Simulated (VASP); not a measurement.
# Se (R-3m) in VASP: a series of runs

Se is run at these levels: PBEsol; tasks: single point.

All numbers are computed with VASP 6.6.1; they aren't measurements. Logs are shortened: lines on timing, memory, paths and dates and some standing lists are left out, and cuts for length are marked.

### 1 The cell of the first run

It takes space group R-3m (No. 166, trigonal). Conventional cell: a = 3.963 Å, b = 3.963 Å, c = 4.759 Å, α = 90.00°, β = 90.00°, γ = 120.00°. Within 3.7 Å of Se (site symmetry -3m) lie 6 Se at 2.78 Å.

### 2 Single point, PBEsol

INCAR reads:

```
  PREC = Accurate
  ENCUT = 500
  EDIFF = 1E-6
  ISMEAR = 0
  SIGMA = 0.1
  LREAL = False
  LASPH = True
  NELM = 120
  ALGO = Normal
  ISIF = 2
  LWAVE = False
  LCHARG = False
  GGA = PS
  NBANDS = 9
  GGA_COMPAT = False
```

KPOINTS reads:

```
regular mesh
0
Gamma
  15 15 15
```

POSCAR reads:

```
Se
1.0
    1.9817495461      1.1441636339      1.5864776349
   -1.9817495461      1.1441636339      1.5864776349
    0.0000000000     -2.2883272678      1.5864776349
Se
1
Direct
    0.0000000000      0.0000000000      0.0000000000
```

Potentials or basis: VASP PAW PBE potentials, release 64 (Se).

Started as:

```bash
$ cat potpaw_PBE.64/Se/POTCAR > POTCAR
$ mpirun -np 1 vasp_std > vasp.out
```

OUTCAR:

```text
PREC = Accurate
   ENCUT = 500
   EDIFF = 1E-6
   ISMEAR = 0
   LREAL = False
   LASPH = True
   NELM = 120
   ISIF = 2
   GGA = PS

 ion  position               nearest neighbor table
   1  0.000  0.000  0.000-

  LATTYP: Found a trigonal (rhomboedric) cell.
 ALAT       =     2.7844843276
 COS(alpha) =    -0.0130665477

  Lattice vectors:

 A1 = (   1.9817495461,   1.1441636339,   1.5864776349)
 A2 = (  -1.9817495461,   1.1441636339,   1.5864776349)
 A3 = (   0.0000000000,  -2.2883272678,   1.5864776349)

Analysis of symmetry for initial positions (statically):
=====================================================================
 Subroutine PRICEL returns:
 Original cell was already a primitive cell.

 Routine SETGRP: Setting up the symmetry group for a
 trigonal (rhombohedral) supercell.

 Subroutine GETGRP returns: Found 12 space group operations
 (whereof 12 operations were pure point group operations)
 out of a pool of 12 trial point group operations.

The static configuration has the point symmetry D_3d.

Analysis of symmetry for dynamics (positions and initial velocities):
=====================================================================
 Subroutine PRICEL returns:
 Original cell was already a primitive cell.

 Routine SETGRP: Setting up the symmetry group for a
 trigonal (rhombohedral) supercell.

 Subroutine GETGRP returns: Found 12 space group operations
 (whereof 12 operations were pure point group operations)
 out of a pool of 12 trial point group operations.

The dynamic configuration has the point symmetry D_3d.

 Subroutine INISYM returns: Found 12 space group operations
 (whereof 12 operations are pure point group operations),
 and found     1 'primitive' translations

----------------------------------------------------------------------------------------

                                     Primitive cell

  volume of cell :      21.5835

  direct lattice vectors                    reciprocal lattice vectors
     1.981749546  1.144163634  1.586477635     0.252302316  0.145666810  0.210109066
    -1.981749546  1.144163634  1.586477635    -0.252302316  0.145666810  0.210109066
     0.000000000 -2.288327268  1.586477635     0.000000000 -0.291333620  0.210109066

  length of vectors
     2.784484328  2.784484328  2.784484328     0.359195069  0.359195069  0.359195069

  position of ions in fractional coordinates (direct lattice)
     0.000000000  0.000000000  0.000000000

  ion indices of the primitive-cell ions
   primitive index   ion index
                 1           1

----------------------------------------------------------------------------------------

 KPOINTS: regular mesh

Automatic generation of k-mesh.
 Grid dimensions read from file:
 generate k-points for:   15   15   15

 Generating k-lattice:

  Cartesian coordinates                     Fractional coordinates (reciprocal lattice)
     0.016820154  0.009711121  0.014007271     0.066666667 -0.000000000  0.000000000
    -0.016820154  0.009711121  0.014007271    -0.000000000  0.066666667  0.000000000
     0.000000000 -0.019422241  0.014007271     0.000000000  0.000000000  0.066666667

  Length of vectors
     0.023946338  0.023946338  0.023946338

  Shift w.r.t. Gamma in fractional coordinates (k-lattice)
     0.000000000  0.000000000  0.000000000

 Subroutine IBZKPT returns following result:
 ===========================================

 Found    344 irreducible k-points:

 Following reciprocal coordinates:
            Coordinates               Weight
  0.000000  0.000000  0.000000      1.000000
  0.066667  0.000000  0.000000      6.000000
  0.133333  0.000000  0.000000      6.000000
  0.200000  0.000000 -0.000000      6.000000
  0.266667  0.000000  0.000000      6.000000
  0.333333 -0.000000  0.000000      6.000000
[... 16 lines left out ...]
  0.133333  0.133333  0.000000      6.000000
  0.200000  0.133333 -0.000000     12.000000
 [... further k-points ...]
   k-points           NKPTS =    344   k-points in BZ     NKDIM =    344   number of bands    NBANDS=      9
   number of dos      NEDOS =    301   number of ions     NIONS =      1
   total plane-waves  NPLWV =   8000
   dimension x,y,z NGX =    20 NGY =   20 NGZ =   20
   dimension x,y,z NGXF=    40 NGYF=   40 NGZF=   40
   ions per type =               1
   NGX,Y,Z   is equivalent  to a cutoff of  11.94, 11.94, 11.94 a.u.
   NGXF,Y,Z  is equivalent  to a cutoff of  23.88, 23.88, 23.88 a.u.
 SYSTEM =  unknown system
   PREC   = accura    normal or accurate (medium, high low for compatibility)
   ISTART =      0    job   : 0-new  1-cont  2-samecut
   ICHARG =      2    charge: 1-file 2-atom 10-const
   ISPIN  =      1    spin polarized calculation?
   LNONCOLLINEAR =      F non collinear calculations
   LSORBIT =      F    spin-orbit coupling
   LASPH  =      T    aspherical Exc in radial PAW
   ENCUT  =  500.0 eV  36.75 Ry    6.06 a.u.   5.08  5.08  5.08*2*pi/ulx,y,z
   NELM   =    120;   NELMIN=  2; NELMDL= -5     # of ELM steps
   EDIFF  = 0.1E-05   stopping-criterion for ELM
   LREAL  =      F    real-space projection
   EDIFFG = 0.1E-04   stopping-criterion for IOM
   NSW    =      0    number of steps for IOM
   IBRION =     -1    ionic relax: 0-MD 1-quasi-New 2-CG
   NFREE  =      0    steps in history (QN), initial steepest desc. (CG)
   ISIF   =      2    stress and relaxation
   ISYM   =      2    0-nonsym 1-usesym 2-fastsym
   POTIM  = 0.5000    time-step for ionic-motion
   TEBEG  =    0.0;   TEEND  =   0.0 temperature during run
   PSTRESS=    0.0 pullay stress
   NELECT =       6.0000    total number of electrons
   NUPDOWN=      -1.0000    fix difference up-down
   EMIN   =  10.00;   EMAX   =-10.00  energy-range for DOS
   EFERMI =   0.00;   METHOD = LEGACY
   ISMEAR =     0;   SIGMA  =   0.10  broadening in eV -4-tet -1-fermi 0-gaus
   EFERMI_NEDOS =   21; number of points for ismear=-14 and -15
   IALGO  =     38    algorithm
   IMIX   =      4    mixing-type and parameters
     AMIX     =   0.40;   BMIX     =  1.00
     AMIX_MAG =   1.60;   BMIX_MAG =  1.00
  volume/ion in A,a.u.               =      21.58       145.65
  Fermi-wavevector in a.u.,A,eV,Ry     =   1.068443  2.019064 15.531998  1.141570
  Thomas-Fermi vector in A             =   2.204091
   LORBIT       =      0    0 simple, 1 ext, 2 COOP (PROOUT), +10 PAW based schemes
   GGA     = PS    functional components
   LHFCALC =     F    Hartree Fock is set to
   AEXX    =    0.0000 exact exchange contribution
   IVDW    =     0    specifies the selected vdW correction
   LEPSILON=     F    determine dielectric tensor
   LRPA    =     F    only Hartree local field effects (RPA)
 non-spin polarized calculation
 Gauss-broadening in eV      SIGMA  =   0.10
  energy-cutoff  :      500.00
  volume of cell :       21.58
 maximum number of plane-waves:       563
   NGX = 11   NGY = 11   NGZ = 11

 number of electron       6.0000001 magnetization

 Free energy of the ion-electron system (eV)
  ---------------------------------------------------
  ext. energy  EPLUGINS =         0.00000000
  ---------------------------------------------------
  free energy    TOTEN  =        -3.76328357 eV

  energy without entropy =       -3.76096776  energy(sigma->0) =       -3.76212567

 E-fermi :   5.1192     XC(G=0): -10.2870

 val. band max:        5.1031402489   @ k =  -0.4667   0.2000   0.2000
 cond. band min:       5.1245193602   @ k =   0.2667   0.1333   0.0667
 fundamental gap:      0.0213791114
 Fermi energy:         5.1192326039

 k-point     1 :       0.0000    0.0000    0.0000
  band No.  band energies     occupation
      1     -11.3274      2.00000
      2       6.5356      0.00000
      3       6.6395      0.00000
      4       6.6395      0.00000
      5      12.7991      0.00000
      6      12.7991      0.00000
      7      13.0494      0.00000
      8      27.7450      0.00000
      9      27.8185      0.00000

 k-point     2 :       0.0667    0.0000    0.0000
  band No.  band energies     occupation
      1     -11.2602      2.00000
      2       5.8438      0.00000
      3       6.6262      0.00000
      4       6.6928      0.00000
      5      12.8660      0.00000
      6      13.0344      0.00000
      7      13.7869      0.00000
      8      26.4367      0.00000
      9      26.4844      0.00000

 k-point     3 :       0.1333    0.0000    0.0000
  band No.  band energies     occupation
      1     -11.0619      2.00000
      2       4.2663      2.00000
      3       6.7797      0.00000
      4       6.8483      0.00000
      5      13.0637      0.00000
      6      13.2813      0.00000
      7      15.7400      0.00000
      8      24.6033      0.00000
      9      24.6603      0.00000

 k-point     4 :       0.2000    0.0000   -0.0000
  band No.  band energies     occupation
      1     -10.7429      2.00000
      2       2.5435      2.00000
      3       7.0223      0.00000
      4       7.0912      0.00000
      5      13.3825      0.00000
      6      13.6735      0.00000
      7      17.9791      0.00000
      8      22.8873      0.00000
      9      22.9420      0.00000
[... 205 lines left out ...]
 k-point    22 :      -0.0667    0.0667    0.0000
  band No.  band energies     occupation
      1     -11.1945      2.00000
      2       5.8670      0.00000
      3       5.9637      0.00000
      4       6.7130      0.00000
      5      13.0158      0.00000
      6      13.7849      0.00000
      7      13.8777      0.00000
      8      25.0557      0.00000
      9      26.2474      0.00000

 k-point    23 :       0.1333    0.1333    0.0000
  band No.  band energies     occupation
      1     -10.7913      2.00000
      2       4.4525      2.00000
      3       4.4847      2.00000
      4       7.0246      0.00000
      5      13.4644      0.00000
      6      15.8585      0.00000
      7      16.1217      0.00000
      8      22.1341      0.00000
      9      24.4074      0.00000

 k-point    24 :       0.2000    0.1333   -0.0000
  band No.  band energies     occupation
      1     -10.4703      2.00000
      2       2.7544      2.00000
      3       4.7333      2.00000
      4       7.2666      0.00000
      5      13.8123      0.00000
      6      16.1410      0.00000
      7      18.0273      0.00000
      8      20.8423      0.00000
      9      23.0670      0.00000

 [... further k-points ...]

------------------------ aborting loop because EDIFF is reached ----------------------------------------

  FORCE on cell =-STRESS in cart. coord.  units (eV):
  Direction    XX          YY          ZZ          XY          YZ          ZX
  --------------------------------------------------------------------------------------
  -------------------------------------------------------------------------------------
  Total        0.0157018      0.0157018      0.0136355      0.0000000     -0.0000000      0.0000000
  in kB        1.1655683      1.1655683      1.0121805      0.0000000     -0.0000000      0.0000000
  external PRESSURE =       1.1144390 kB  Pullay stress =       0.0000000 kB

 VOLUME and BASIS-vectors are now :
 -----------------------------------------------------------------------------
  energy-cutoff  :      500.00
  volume of cell :       21.58
      direct lattice vectors                 reciprocal lattice vectors
     1.981749546  1.144163634  1.586477635     0.252302316  0.145666810  0.210109066
    -1.981749546  1.144163634  1.586477635    -0.252302316  0.145666810  0.210109066
     0.000000000 -2.288327268  1.586477635     0.000000000 -0.291333620  0.210109066

 POSITION                                       TOTAL-FORCE (eV/Angst)
 -----------------------------------------------------------------------------------
      0.00000      0.00000      0.00000        -0.000000      0.000000     -0.000000
 -----------------------------------------------------------------------------------
    total drift:                               -0.000000     -0.000000      0.000000

  FREE ENERGIE OF THE ION-ELECTRON SYSTEM (eV)
  ---------------------------------------------------
  free  energy   TOTEN  =        -3.7632835735 eV

  energy  without entropy=       -3.7609677634  energy(sigma->0) =       -3.76212567
```

It took 58 s on 1 thread of Intel Xeon 8481C, shared host; peak memory 0.17 GiB.

What came out:

```
Free energy            : -3.7633 eV
Pressure               : 0.1 GPa
Band gap on the k mesh : zero (bands 3 and 4 overlap by 6.28 eV)
```

Levels at points of the mesh, in eV from the Fermi level:
| k point | band 1 | band 2 | band 3 | band 4 | band 5 | band 6 | band 7 | band 8 |
| --- | --- | --- | --- | --- | --- | --- | --- | --- |
| (0.00, 0.00, 0.00) | -16.45 | 1.42 | 1.52 | 1.52 | 7.68 | 7.68 | 7.93 | 22.63 |

Caveat: the PAW data sets were made with another functional, which shifts forces and pressure a little.

### 3 Single point, PBEsol

INCAR reads:

```
SYSTEM = Se
PREC     = Accurate       ! precision mode
ENCUT    = 500            ! plane-wave cutoff, eV
EDIFF    = 1E-6           ! SCF threshold, eV
ISMEAR   = 0              ! smearing method
SIGMA    = 0.1            ! smearing width, eV
LREAL    = .False.        ! projectors in reciprocal space
LASPH    = .True.         ! aspherical terms in the spheres
NELM     = 120            ! most SCF steps
ALGO     = Normal         ! electronic algorithm
ISIF     = 2              ! what is computed and relaxed
LWAVE    = .False.        ! write WAVECAR
LCHARG   = .False.        ! write CHGCAR
GGA      = PS             ! functional
NBANDS   = 9              ! bands
GGA_COMPAT= .False.
```

KPOINTS reads:

```
Automatic mesh
0
Gamma
  9 9 9
  0 0 0
```

POSCAR reads:

```
Se
1.0
    2.0013843617      1.1554998000      1.5555841521
   -2.0013843617      1.1554998000      1.5555841521
    0.0000000000     -2.3109996000      1.5555841521
Se
1
Direct
    0.0000000000      0.0000000000      0.0000000000
```

Potentials or basis: VASP PAW PBE potentials, release 64 (Se).

Started as:

```bash
$ cat potpaw_PBE.64/Se/POTCAR > POTCAR
$ mpirun -np 1 vasp_std > vasp.out
```

Run time: 16 s. Hardware: 1 thread of Intel Xeon 8481C, shared host; peak memory 0.13 GiB.

It converged, with:

| Item | Value |
| --- | --- |
| Free energy | -3.7574 eV |
| Pressure | 0.5 GPa |
| Band gap on the k mesh | zero (bands 3 and 4 overlap by 5.96 eV) |

Levels at points of the mesh, in eV from the Fermi level:
| k point | band 1 | band 2 | band 3 | band 4 | band 5 | band 6 | band 7 | band 8 |
| --- | --- | --- | --- | --- | --- | --- | --- | --- |
| (0.00, 0.00, 0.00) | -16.47 | 1.29 | 1.55 | 1.55 | 7.67 | 7.67 | 7.91 | 22.43 |

Caveat: the PAW data sets were made with another functional, which shifts forces and pressure a little.

### 4 Single point, PBEsol (20.94 Å³/atom)

This run uses another cell than the first one, of 20.94 Å³/atom.

INCAR is that of step 3.

KPOINTS reads:

```
regular mesh
0
Gamma
  15 15 15
  0 0 0
```

POSCAR reads:

```
Se
1.0
    1.9674749652      1.1359222008      1.5612943684
   -1.9674749652      1.1359222008      1.5612943684
    0.0000000000     -2.2718444016      1.5612943684
Se
1
Direct
    0.0000000000      0.0000000000      0.0000000000
```

Started as:

```bash
$ cat potpaw_PBE.64/Se/POTCAR > POTCAR
$ mpirun -np 1 vasp_std > vasp.out
```

Run time: 34 s. Hardware: 1 thread of Intel Xeon 8481C, shared host; peak memory 0.17 GiB.

The run converged. Its results:

```
Free energy            : -3.7576 eV
Pressure               : 2.8 GPa
Band gap on the k mesh : zero (bands 3 and 4 overlap by 6.45 eV)
```

Levels at points of the mesh, in eV from the Fermi level:
```
           k point  band 1  band 2  band 3  band 4  band 5  band 6  band 7
(0.00, 0.00, 0.00)  -16.74    1.43    1.59    1.59    7.63    7.63    8.11
```

Caveat: the PAW data sets were made with another functional, which shifts forces and pressure a little.

### 5 Overview

| cell | k mesh | gap on the mesh (eV) | pressure (GPa) |
| --- | --- | --- | --- |
| a = 2.784 Å, angles 90.7°, 1 atom | 15 × 15 × 15 | none | 0.1 |
| a = 2.786 Å, angles 91.8°, 1 atom | 9 × 9 × 9 | none | 0.5 |
| a = 2.757 Å, angles 91.1°, 1 atom | 15 × 15 × 15 | none | 2.8 |

Alike in all rows: task single point; level PBEsol; potentials or basis VASP PAW PBE potentials, release 64 (Se); no spin polarisation; cutoff (eV) 500; smearing gaussian 0.1 eV.

Caveats: the PAW data sets were made with another functional, which shifts forces and pressure a little.

Absolute energies hang on the potentials; compare differences alone.

The gap in the log of VASP goes by the Fermi energy; the results here count the filled bands.